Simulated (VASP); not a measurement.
# Ti (Im-3m) in VASP: single point with LDA

Aim: the single point of Ti with LDA.

All numbers are computed with VASP 6.6.1; they aren't measurements. Logs are shortened: lines on timing, memory, paths and dates and some standing lists are left out, and cuts for length are marked.

## 1. The cell of the first run

The structure is cubic, space group Im-3m (No. 229). The conventional cell has a = 3.168 Å, b = 3.168 Å, c = 3.168 Å, α = 90.00°, β = 90.00°, γ = 90.00°. Ti (site symmetry m-3m) has 14 Ti at 2.74 to 3.17 Å within 3.6 Å.

This isn't the form of Ti at room conditions, which is hcp.

## 2. Single point, LDA

INCAR reads:

```
PREC     = Accurate       # precision mode
ENCUT    = 500            # plane-wave cutoff, eV
EDIFF    = 1E-6           # SCF threshold, eV
ISMEAR   = 0              # smearing method
SIGMA    = 0.1            # smearing width, eV
LREAL    = False          # projectors in reciprocal space
LASPH    = True           # aspherical terms in the spheres
NELM     = 120            # most SCF steps
ALGO     = Normal         # electronic algorithm
ISIF     = 2              # what is computed and relaxed
LWAVE    = False          # write WAVECAR
LCHARG   = False          # write CHGCAR
GGA      = CA             # functional
NBANDS   = 12             # bands
GGA_COMPAT= False
```

KPOINTS reads:

```
Automatic mesh
0
Gamma
  8 8 8
```

POSCAR reads:

```
Ti
1.0
   -1.5838788446      1.5838788446      1.5838788446
    1.5838788446     -1.5838788446      1.5838788446
    1.5838788446      1.5838788446     -1.5838788446
Ti
1
Direct
    0.0000000000      0.0000000000      0.0000000000
```

Potentials or basis: VASP PAW LDA potentials, release 64 (Ti_sv).

Launch:

```bash
$ cat potpaw_LDA.64/Ti_sv/POTCAR > POTCAR
$ mpirun -np 1 vasp_std > vasp.out
```

OUTCAR:

```text
PREC = Accurate
   ENCUT = 500
   EDIFF = 1E-6
   ISMEAR = 0
   LREAL = False
   LASPH = True
   NELM = 120
   ISIF = 2
   GGA = CA

 ion  position               nearest neighbor table
   1  0.000  0.000  0.000-

  LATTYP: Found a body centered cubic cell.
 ALAT       =     3.1677576892

  Lattice vectors:

 A1 = (  -1.5838788446,   1.5838788446,   1.5838788446)
 A2 = (   1.5838788446,  -1.5838788446,   1.5838788446)
 A3 = (   1.5838788446,   1.5838788446,  -1.5838788446)

Analysis of symmetry for initial positions (statically):
=====================================================================
 Subroutine PRICEL returns:
 Original cell was already a primitive cell.

 Routine SETGRP: Setting up the symmetry group for a
 body centered cubic supercell.

 Subroutine GETGRP returns: Found 48 space group operations
 (whereof 48 operations were pure point group operations)
 out of a pool of 48 trial point group operations.

The static configuration has the point symmetry O_h .

Analysis of symmetry for dynamics (positions and initial velocities):
=====================================================================
 Subroutine PRICEL returns:
 Original cell was already a primitive cell.

 Routine SETGRP: Setting up the symmetry group for a
 body centered cubic supercell.

 Subroutine GETGRP returns: Found 48 space group operations
 (whereof 48 operations were pure point group operations)
 out of a pool of 48 trial point group operations.

The dynamic configuration has the point symmetry O_h .

 Subroutine INISYM returns: Found 48 space group operations
 (whereof 48 operations are pure point group operations),
 and found     1 'primitive' translations

----------------------------------------------------------------------------------------

                                     Primitive cell

  volume of cell :      15.8937

  direct lattice vectors                    reciprocal lattice vectors
    -1.583878845  1.583878845  1.583878845     0.000000000  0.315680711  0.315680711
     1.583878845 -1.583878845  1.583878845     0.315680711  0.000000000  0.315680711
     1.583878845  1.583878845 -1.583878845     0.315680711  0.315680711  0.000000000

  length of vectors
     2.743358632  2.743358632  2.743358632     0.446439943  0.446439943  0.446439943

  position of ions in fractional coordinates (direct lattice)
     0.000000000  0.000000000  0.000000000

  ion indices of the primitive-cell ions
   primitive index   ion index
                 1           1

----------------------------------------------------------------------------------------

 KPOINTS: Automatic mesh

Automatic generation of k-mesh.
 Grid dimensions read from file:
 generate k-points for:    8    8    8

 Generating k-lattice:

  Cartesian coordinates                     Fractional coordinates (reciprocal lattice)
     0.000000000  0.039460089  0.039460089     0.125000000  0.000000000  0.000000000
     0.039460089  0.000000000  0.039460089     0.000000000  0.125000000  0.000000000
     0.039460089  0.039460089  0.000000000     0.000000000  0.000000000  0.125000000

  Length of vectors
     0.055804993  0.055804993  0.055804993

  Shift w.r.t. Gamma in fractional coordinates (k-lattice)
     0.000000000  0.000000000  0.000000000

 Subroutine IBZKPT returns following result:
 ===========================================

 Found     29 irreducible k-points:

 Following reciprocal coordinates:
            Coordinates               Weight
  0.000000  0.000000  0.000000      1.000000
  0.125000  0.000000  0.000000     12.000000
  0.250000  0.000000  0.000000     12.000000
  0.375000  0.000000  0.000000     12.000000
  0.500000  0.000000  0.000000      6.000000
  0.125000  0.125000  0.000000     24.000000
[... 16 lines left out ...]
 -0.250000  0.250000  0.250000      6.000000
 -0.375000  0.375000  0.250000     24.000000
 [... further k-points ...]
   k-points           NKPTS =     29   k-points in BZ     NKDIM =     29   number of bands    NBANDS=     12
   number of dos      NEDOS =    301   number of ions     NIONS =      1
   total plane-waves  NPLWV =   8000
   dimension x,y,z NGX =    20 NGY =   20 NGZ =   20
   dimension x,y,z NGXF=    40 NGYF=   40 NGZF=   40
   ions per type =               1
   NGX,Y,Z   is equivalent  to a cutoff of  12.12, 12.12, 12.12 a.u.
   NGXF,Y,Z  is equivalent  to a cutoff of  24.24, 24.24, 24.24 a.u.
 SYSTEM =  unknown system
   PREC   = accura    normal or accurate (medium, high low for compatibility)
   ISTART =      0    job   : 0-new  1-cont  2-samecut
   ICHARG =      2    charge: 1-file 2-atom 10-const
   ISPIN  =      1    spin polarized calculation?
   LNONCOLLINEAR =      F non collinear calculations
   LSORBIT =      F    spin-orbit coupling
   LASPH  =      T    aspherical Exc in radial PAW
   ENCUT  =  500.0 eV  36.75 Ry    6.06 a.u.   5.00  5.00  5.00*2*pi/ulx,y,z
   NELM   =    120;   NELMIN=  2; NELMDL= -5     # of ELM steps
   EDIFF  = 0.1E-05   stopping-criterion for ELM
   LREAL  =      F    real-space projection
   EDIFFG = 0.1E-04   stopping-criterion for IOM
   NSW    =      0    number of steps for IOM
   IBRION =     -1    ionic relax: 0-MD 1-quasi-New 2-CG
   NFREE  =      0    steps in history (QN), initial steepest desc. (CG)
   ISIF   =      2    stress and relaxation
   ISYM   =      2    0-nonsym 1-usesym 2-fastsym
   POTIM  = 0.5000    time-step for ionic-motion
   TEBEG  =    0.0;   TEEND  =   0.0 temperature during run
   PSTRESS=    0.0 pullay stress
   NELECT =      12.0000    total number of electrons
   NUPDOWN=      -1.0000    fix difference up-down
   EMIN   =  10.00;   EMAX   =-10.00  energy-range for DOS
   EFERMI =   0.00;   METHOD = LEGACY
   ISMEAR =     0;   SIGMA  =   0.10  broadening in eV -4-tet -1-fermi 0-gaus
   EFERMI_NEDOS =   21; number of points for ismear=-14 and -15
   IALGO  =     38    algorithm
   IMIX   =      4    mixing-type and parameters
     AMIX     =   0.40;   BMIX     =  1.00
     AMIX_MAG =   1.60;   BMIX_MAG =  1.00
  volume/ion in A,a.u.               =      15.89       107.26
  Fermi-wavevector in a.u.,A,eV,Ry     =   1.490710  2.817034 30.235106  2.222218
  Thomas-Fermi vector in A             =   2.603458
   LORBIT       =      0    0 simple, 1 ext, 2 COOP (PROOUT), +10 PAW based schemes
   GGA     = CA    functional components
   LHFCALC =     F    Hartree Fock is set to
   AEXX    =    0.0000 exact exchange contribution
   IVDW    =     0    specifies the selected vdW correction
   LEPSILON=     F    determine dielectric tensor
   LRPA    =     F    only Hartree local field effects (RPA)
 non-spin polarized calculation
 Gauss-broadening in eV      SIGMA  =   0.10
  energy-cutoff  :      500.00
  volume of cell :       15.89
 maximum number of plane-waves:       420
   NGX =  9   NGY =  9   NGZ =  9

 number of electron      11.9999999 magnetization

 Free energy of the ion-electron system (eV)
  ---------------------------------------------------
  ext. energy  EPLUGINS =         0.00000000
  ---------------------------------------------------
  free energy    TOTEN  =        -8.46759099 eV

  energy without entropy =       -8.45780021  energy(sigma->0) =       -8.46269560

 E-fermi :   8.7824     XC(G=0): -12.2117

 val. band max:        8.7748963417   @ k =   0.2500   0.2500   0.0000
 cond. band min:       8.8317682903   @ k =  -0.3750   0.3750   0.1250
 fundamental gap:      0.0568719486
 Fermi energy:         8.7823686739

 k-point     1 :       0.0000    0.0000    0.0000
  band No.  band energies     occupation
      1     -46.8879      2.00000
      2     -22.9881      2.00000
      3     -22.9881      2.00000
      4     -22.9881      2.00000
      5       2.7545      2.00000
      6       9.8129      0.00000
      7       9.8129      0.00000
      8       9.8129      0.00000
      9      11.7913      0.00000
     10      11.7913      0.00000
     11      26.9277      0.00000
     12      26.9277      0.00000

 k-point     2 :       0.1250    0.0000    0.0000
  band No.  band energies     occupation
      1     -46.8594      2.00000
      2     -23.1291      2.00000
      3     -23.0306      2.00000
      4     -22.9892      2.00000
      5       3.3233      2.00000
      6       9.5512      0.00000
      7       9.7092      0.00000
      8      10.2461      0.00000
      9      11.5341      0.00000
     10      11.8105      0.00000
     11      26.2469      0.00000
     12      26.8078      0.00000

 k-point     3 :       0.2500    0.0000    0.0000
  band No.  band energies     occupation
      1     -46.7898      2.00000
      2     -23.4603      2.00000
      3     -23.1320      2.00000
      4     -22.9921      2.00000
      5       4.7517      2.00000
      6       8.9744      0.00661
      7       9.2610      0.00000
      8      11.4117      0.00000
      9      11.4670      0.00000
     10      11.9070      0.00000
     11      23.6912      0.00000
     12      25.3951      0.00000

 k-point     4 :       0.3750    0.0000    0.0000
  band No.  band energies     occupation
      1     -46.7193      2.00000
      2     -23.7797      2.00000
      3     -23.2317      2.00000
      4     -22.9951      2.00000
      5       5.9354      2.00000
      6       8.4592      2.00000
      7       9.4875      0.00000
      8      11.7269      0.00000
      9      12.0832      0.00000
     10      12.8353      0.00000
     11      20.3399      0.00000
     12      23.6159      0.00000

 k-point     5 :       0.5000    0.0000    0.0000
  band No.  band energies     occupation
      1     -46.6898      2.00000
      2     -23.9089      2.00000
      3     -23.2725      2.00000
      4     -22.9963      2.00000
      5       6.1213      2.00000
      6       8.2605      2.00000
      7      10.3440      0.00000
      8      11.7951      0.00000
      9      12.1845      0.00000
     10      13.5515      0.00000
     11      18.6032      0.00000
     12      22.8910      0.00000
[... 228 lines left out ...]
      1     -46.6388      2.00000
      2     -23.6452      2.00000
      3     -23.6452      2.00000
      4     -23.1595      2.00000
      5       7.8475      2.00000
      6       7.8475      2.00000
      7       8.4845      1.99997
      8      12.1149      0.00000
      9      12.1149      0.00000
     10      17.7362      0.00000
     11      17.7362      0.00000
     12      18.9625      0.00000

 k-point    22 :       0.2500    0.2500    0.2500
  band No.  band energies     occupation
      1     -46.6739      2.00000
      2     -23.4462      2.00000
      3     -23.4462      2.00000
      4     -23.4462      2.00000
      5       8.1662      2.00000
      6       8.1662      2.00000
      7       8.1662      2.00000
      8      12.2531      0.00000
      9      12.2531      0.00000
     10      18.7857      0.00000
     11      18.7857      0.00000
     12      18.7857      0.00000

 k-point    23 :      -0.2500    0.2500    0.2500
  band No.  band energies     occupation
      1     -46.7068      2.00000
      2     -23.4799      2.00000
      3     -23.2903      2.00000
      4     -23.2903      2.00000
      5       6.2293      2.00000
      6       8.7302      1.53900
      7      10.1787      0.00000
      8      10.1787      0.00000
      9      11.3531      0.00000
     10      12.8022      0.00000
     11      24.9025      0.00000
     12      25.0294      0.00000

 k-point    24 :      -0.3750    0.3750    0.2500
  band No.  band energies     occupation
      1     -46.6473      2.00000
      2     -23.6663      2.00000
      3     -23.3997      2.00000
      4     -23.3192      2.00000
      5       6.9980      2.00000
      6       7.8176      2.00000
      7      10.1924      0.00000
      8      10.7517      0.00000
      9      12.5524      0.00000
     10      13.8336      0.00000
     11      21.0568      0.00000
     12      22.9533      0.00000

 [... further k-points ...]
[... 5 lines left out ...]
  --------------------------------------------------------------------------------------
  -------------------------------------------------------------------------------------
  Total       -0.0187328     -0.0187328     -0.0187328     -0.0000000     -0.0000000      0.0000000
  in kB       -1.8883748     -1.8883748     -1.8883748     -0.0000000     -0.0000000      0.0000000
  external PRESSURE =      -1.8883748 kB  Pullay stress =       0.0000000 kB

 VOLUME and BASIS-vectors are now :
 -----------------------------------------------------------------------------
  energy-cutoff  :      500.00
  volume of cell :       15.89
      direct lattice vectors                 reciprocal lattice vectors
    -1.583878845  1.583878845  1.583878845     0.000000000  0.315680711  0.315680711
     1.583878845 -1.583878845  1.583878845     0.315680711  0.000000000  0.315680711
     1.583878845  1.583878845 -1.583878845     0.315680711  0.315680711  0.000000000

 POSITION                                       TOTAL-FORCE (eV/Angst)
 -----------------------------------------------------------------------------------
      0.00000      0.00000      0.00000        -0.000000     -0.000000     -0.000000
 -----------------------------------------------------------------------------------
    total drift:                                0.000000     -0.000000      0.000000

  FREE ENERGIE OF THE ION-ELECTRON SYSTEM (eV)
  ---------------------------------------------------
  free  energy   TOTEN  =        -8.4675909897 eV

  energy  without entropy=       -8.4578002129  energy(sigma->0) =       -8.46269560
```

It took 4.5 s on 1 thread of Intel Xeon 8481C, shared host; peak memory 0.12 GiB.

What came out:

- Free energy: -8.4676 eV
- Pressure: -0.2 GPa
- Band gap on the k mesh: zero (bands 6 and 7 overlap by 1.65 eV)

The gap in the log of VASP goes by the Fermi energy; the results here count the filled bands.